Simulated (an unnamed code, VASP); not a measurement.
**SnO in VASP and in the unnamed code**

```xyz
8
Lattice="3.9397 0.0000 0.0000 0.0000 3.3763 0.0000 0.0000 0.0000 22.8268" Properties=species:S:1:pos:R:3 pbc="T T T"
Sn    0.5080    0.8441    7.1634
Sn    2.4779    2.5322    4.5000
Sn    3.1345    4.2204   13.6268
Sn    1.1646    2.5322   10.9634
O     1.6982    2.5322    6.4972
O    -0.2716    0.8441    5.1662
O     1.9443    2.5322   12.9606
O     3.9142    4.2204   11.6296
```

Alike in both runs: task single point; functional PBE; dispersion D3(BJ); k mesh 7 × 8 × 1; occupations gaussian, width 0.05 eV; no spin polarisation.

```csv
,VASP,unnamed code
version,VASP 6.6.1,unnamed code
potentials or method,"VASP PAW PBE potentials, release 64 (Sn_d, O)","scalar-relativistic, plane waves, PAW"
plane-wave cutoff (eV),520,420
valence electrons in the cell,80,80
```

VASP gave:

```
gap on the k mesh at the Fermi level (eV) : 2.22
least direct gap on the mesh (eV)         : 2.59
rms of the force components (eV/Å)        : 0.054
```

Question: Estimate the unnamed code's values.

Answer: gap on the k mesh at the Fermi level (eV): 2.24; least direct gap on the mesh (eV): 2.61; rms of the force components (eV/Å): 0.027.

Cost of the runs:

|  | VASP | unnamed code |
| --- | --- | --- |
| wall time | not given | 8.4 s |
| run on | 1 core | 2 threads |
| processor | virtual AMD Turin | Intel Xeon 6975P-C (Granite Rapids) |
| launch command | `mpirun -np 1 vasp_std > vasp.out` | `dft run input.yaml --threads 2 --pin off --max-ram 6144MiB --backend cpu --events-out ev --progress --plain --runs-dir out` |

Each run was timed once on a host shared with other jobs, which can slow it. A time includes anything else that the run computed. The unnamed code was a development build. These times show the scale of the cost.
